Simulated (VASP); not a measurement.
# Li2S (Fm-3m) in VASP: further runs

The runs below take Li2S through relaxation of cell and atoms, with PBEsol.

All numbers are computed with VASP 6.6.1; they aren't measurements. Logs are shortened: lines on timing, memory, paths and dates and some standing lists are left out, and cuts for length are marked.

## (1) The cell of the first run

Symmetry: Fm-3m, No. 225, cubic system. Conventional cell: a = 5.655 Å, b = 5.655 Å, c = 5.655 Å, α = 90.00°, β = 90.00°, γ = 90.00°. Within 3.2 Å of Li (site symmetry -43m) lie 4 S at 2.45 Å and 6 Li at 2.83 Å. Within 3.2 Å of S (site symmetry m-3m) lie 8 Li at 2.45 Å.

## (2) Relaxation of cell and atoms, PBEsol, target pressure 10 GPa, at which the enthalpy is minimised

Contents of INCAR:

```
SYSTEM = Li2S
PREC = Accurate
ENCUT = 750
EDIFF = 1E-7
ISMEAR = 0
SIGMA = 0.01
LREAL = .FALSE.
LASPH = .TRUE.
NELM = 120
ALGO = Normal
ISIF = 3
LWAVE = .FALSE.
LCHARG = .FALSE.
GGA = PS
IBRION = 2
NSW = 100
EDIFFG = -0.002
PSTRESS = 100.0
GGA_COMPAT = .FALSE.
NELMIN = 4
```

Contents of KPOINTS:

```
regular mesh
0
G
  8 8 8
  0 0 0
```

Contents of POSCAR:

```
Li2S
1.0
    2.8273111141      2.8273111141      0.0000000000
   -2.8273111141      2.8273111141      0.0000000000
    0.0000000000      2.8273111141      2.8273111141
Li S
2 1
Direct
    0.2500000000      0.7500000000      0.5000000000
    0.7500000000      0.2500000000      0.5000000000
    0.0000000000      0.0000000000      0.0000000000
```

Potentials or basis: VASP PAW PBE potentials, release 64 (Li_sv, S).

Run with:

```bash
> cat potpaw_PBE.64/Li_sv/POTCAR potpaw_PBE.64/S/POTCAR > POTCAR
> mpirun -np 1 vasp_std > vasp.out
```

OUTCAR:

```text
SYSTEM = Li2S
   PREC = Accurate
   ENCUT = 750
   EDIFF = 1E-7
   ISMEAR = 0
   LREAL = .FALSE.
   LASPH = .TRUE.
   NELM = 120
   ISIF = 3
   GGA = PS
   IBRION = 2
   NSW = 100
   EDIFFG = -0.002
   PSTRESS = 100.0
   NELMIN = 4

 ion  position               nearest neighbor table
   1  0.250  0.750  0.500-   3 2.45   3 2.45   3 2.45   3 2.45
   2  0.750  0.250  0.500-   3 2.45   3 2.45   3 2.45   3 2.45
   3  0.000  0.000  0.000-   2 2.45   1 2.45   1 2.45   2 2.45   1 2.45   2 2.45   2 2.45   1 2.45

  LATTYP: Found a face centered cubic cell.
 ALAT       =     5.6546222282

  Lattice vectors:

 A1 = (   0.0000000000,   2.8273111141,   2.8273111141)
 A2 = (   2.8273111141,   0.0000000000,   2.8273111141)
 A3 = (   2.8273111141,   2.8273111141,   0.0000000000)

Analysis of symmetry for initial positions (statically):
=====================================================================
 Subroutine PRICEL returns:
 Original cell was already a primitive cell.

 Routine SETGRP: Setting up the symmetry group for a
 face centered cubic supercell.

 Subroutine GETGRP returns: Found 48 space group operations
 (whereof 48 operations were pure point group operations)
 out of a pool of 48 trial point group operations.

The static configuration has the point symmetry O_h .

Analysis of symmetry for dynamics (positions and initial velocities):
=====================================================================
 Subroutine PRICEL returns:
 Original cell was already a primitive cell.

 Routine SETGRP: Setting up the symmetry group for a
 face centered cubic supercell.

 Subroutine GETGRP returns: Found 48 space group operations
 (whereof 48 operations were pure point group operations)
 out of a pool of 48 trial point group operations.

The dynamic configuration has the point symmetry O_h .

 Subroutine INISYM returns: Found 48 space group operations
 (whereof 48 operations are pure point group operations),
 and found     1 'primitive' translations

----------------------------------------------------------------------------------------

                                     Primitive cell

  volume of cell :      45.2013

  direct lattice vectors                    reciprocal lattice vectors
     2.827311114  2.827311114  0.000000000     0.176846473  0.176846473 -0.176846473
    -2.827311114  2.827311114  0.000000000    -0.176846473  0.176846473 -0.176846473
[... 101 lines left out ...]
   EFERMI =   0.00;   METHOD = LEGACY
   ISMEAR =     0;   SIGMA  =   0.01  broadening in eV -4-tet -1-fermi 0-gaus
   EFERMI_NEDOS =   21; number of points for ismear=-14 and -15
   IALGO  =     38    algorithm
   IMIX   =      4    mixing-type and parameters
     AMIX     =   0.40;   BMIX     =  1.00
     AMIX_MAG =   1.60;   BMIX_MAG =  1.00
  volume/ion in A,a.u.               =      15.07       101.68
  Fermi-wavevector in a.u.,A,eV,Ry     =   1.052168  1.988309 15.062424  1.107057
  Thomas-Fermi vector in A             =   2.187240
   LORBIT       =      0    0 simple, 1 ext, 2 COOP (PROOUT), +10 PAW based schemes
   GGA     = PS    functional components
   LHFCALC =     F    Hartree Fock is set to
   AEXX    =    0.0000 exact exchange contribution
   IVDW    =     0    specifies the selected vdW correction
   LEPSILON=     F    determine dielectric tensor
   LRPA    =     F    only Hartree local field effects (RPA)
 conjugate gradient relaxation of ions
 non-spin polarized calculation
 Gauss-broadening in eV      SIGMA  =   0.01
  energy-cutoff  :      750.00
  volume of cell :       45.20
 maximum number of plane-waves:      2148
   NGX = 17   NGY = 17   NGZ = 17

--------------------------------------- Ionic step        1  -------------------------------------------

 number of electron      11.9999996 magnetization

 Free energy of the ion-electron system (eV)
  ---------------------------------------------------
  ext. energy  EPLUGINS =         0.00000000
  ---------------------------------------------------
  free energy    TOTEN  =       -12.37688597 eV

  energy without entropy =      -12.37688597  energy(sigma->0) =      -12.37688597

------------------------ aborting loop because EDIFF is reached ----------------------------------------

  FORCE on cell =-STRESS in cart. coord.  units (eV):
  Direction    XX          YY          ZZ          XY          YZ          ZX
  --------------------------------------------------------------------------------------
  -------------------------------------------------------------------------------------
  Total       -0.0030630     -0.0030630     -0.0030630     -0.0000000     -0.0000000      0.0000000
  in kB       -0.1085704     -0.1085704     -0.1085704     -0.0000000     -0.0000000      0.0000000
  external PRESSURE =    -100.1085704 kB  Pullay stress =     100.0000000 kB
[... 143 lines left out ...]
--------------------------------------- Ionic step        5  -------------------------------------------

 number of electron      12.0000000 magnetization

 Free energy of the ion-electron system (eV)
  ---------------------------------------------------
  ext. energy  EPLUGINS =         0.00000000
  ---------------------------------------------------
  free energy    TOTEN  =       -12.18651598 eV

  energy without entropy =      -12.18651598  energy(sigma->0) =      -12.18651598

 E-fermi :   2.8811     XC(G=0):  -9.3880

 val. band max:        2.7321009745   @ k =   0.0000   0.0000   0.0000
 cond. band min:       5.7574893396   @ k =   0.5000   0.5000   0.0000
 fundamental gap:      3.0253883652
 Fermi energy:         2.8811074084

 k-point     1 :       0.0000    0.0000    0.0000
  band No.  band energies     occupation
      1     -40.5018      2.00000
      2     -40.4069      2.00000
      3      -8.8612      2.00000
      4       2.7321      2.00000
      5       2.7321      2.00000
      6       2.7321      2.00000
      7       7.8782      0.00000
      8       8.8960      0.00000
      9       8.8960      0.00000
     10       8.8960      0.00000
[... 287 lines left out ...]
 k-point    24 :       0.5000    0.2500    0.1250
  band No.  band energies     occupation
      1     -40.4515      2.00000
      2     -40.4513      2.00000
      3      -8.1627      2.00000
      4      -0.5389      2.00000
      5       1.1545      2.00000
      6       1.5210      2.00000
      7       8.6480      0.00000
      8       9.8393      0.00000
      9      11.7565      0.00000
     10      12.4480      0.00000

 [... further k-points ...]

------------------------ aborting loop because EDIFF is reached ----------------------------------------

  FORCE on cell =-STRESS in cart. coord.  units (eV):
  Direction    XX          YY          ZZ          XY          YZ          ZX
  --------------------------------------------------------------------------------------
  -------------------------------------------------------------------------------------
  Total        2.3850193      2.3850193      2.3850193      0.0000000     -0.0000000      0.0000000
  in kB      100.0485548    100.0485548    100.0485548      0.0000000     -0.0000000      0.0000000
  external PRESSURE =       0.0485548 kB  Pullay stress =     100.0000000 kB
[... 22 lines left out ...]
  energy  without entropy=      -12.1865159829  energy(sigma->0) =      -12.18651598

  enthalpy is  TOTEN    =        -9.8026541382 eV   P V=        2.3838618447

 reached required accuracy - stopping structural energy minimisation
```

OSZICAR:

```text
N       E                     dE             d eps       ncg     rms          rms(c)
DAV:   1     0.471671788956E+02    0.47167E+02   -0.68329E+03   580   0.149E+03
DAV:   2    -0.615759301792E+01   -0.53325E+02   -0.50815E+02   730   0.230E+02
DAV:   3    -0.123648763026E+02   -0.62073E+01   -0.61883E+01   968   0.626E+01
[... 44 lines left out ...]
DAV:   2    -0.121865269086E+02    0.40124E-04   -0.18439E-04   768   0.100E-01    0.274E-02
DAV:   3    -0.121865177869E+02    0.91218E-05   -0.26210E-05   616   0.332E-02    0.150E-02
DAV:   4    -0.121865164951E+02    0.12917E-05   -0.14926E-06   942   0.922E-03    0.738E-03
DAV:   5    -0.121865159062E+02    0.58896E-06   -0.37737E-07   880   0.521E-03    0.239E-03
DAV:   6    -0.121865159829E+02   -0.76746E-07   -0.56900E-08   318   0.262E-03
   5 F= -.98026541E+01 E0= -.98026541E+01  d E =-.184224E-04
```

Wall time 46 s (1 thread of AMD EPYC 9R45 (Zen 5), shared host); peak memory 0.18 GiB.

What came out:

```yaml
Free_energy: -12.1865 eV
Relaxed_volume: 12.73 Å³/atom
Relaxed_cell: a = 3.780 Å, b = 3.780 Å, c = 3.780 Å, α = 60.00°, β = 60.00°, γ = 90.00°
Space_group_after_relaxing_to_0.1_Å: Fm-3m (No. 225)
Energy_change_on_relaxing_the_run_minimises_the_enthalpy: +63.5 meV/atom
Ionic_steps: 5
Pressure_after_relaxing: 10.0 GPa
Band_gap_on_the_k_mesh: 3.03 eV (least direct gap 4.90 eV)
```

The path:
```tsv
step	energy change (eV)	largest force (eV/Å)	pressure (GPa)	volume (Å³)
1	0.0000	0.0000	-0.01	45.20
2	0.1280	0.0000	7.83	39.32
3	0.1854	0.0000	9.84	38.27
4	0.1935	0.0000	10.11	38.14
5	0.1904	0.0000	10.00	38.19
```

Final structure:
```
CELL_PARAMETERS angstrom
2.67293 2.67293 0.00000
-2.67293 2.67293 0.00000
0.00000 2.67293 2.67293
ATOMIC_POSITIONS crystal
Li 0.25000 0.75000 0.50000
Li 0.75000 0.25000 0.50000
S 0.00000 0.00000 0.00000
```

Caveat: the cell is relaxed towards a set pressure, so the run minimises the enthalpy, not the energy; the volume moved by over 15 % at a fixed basis, so the end points are rough; the PAW data sets were made with another functional, which shifts forces and pressure a little.

(Part 1 of 2 ends here.)
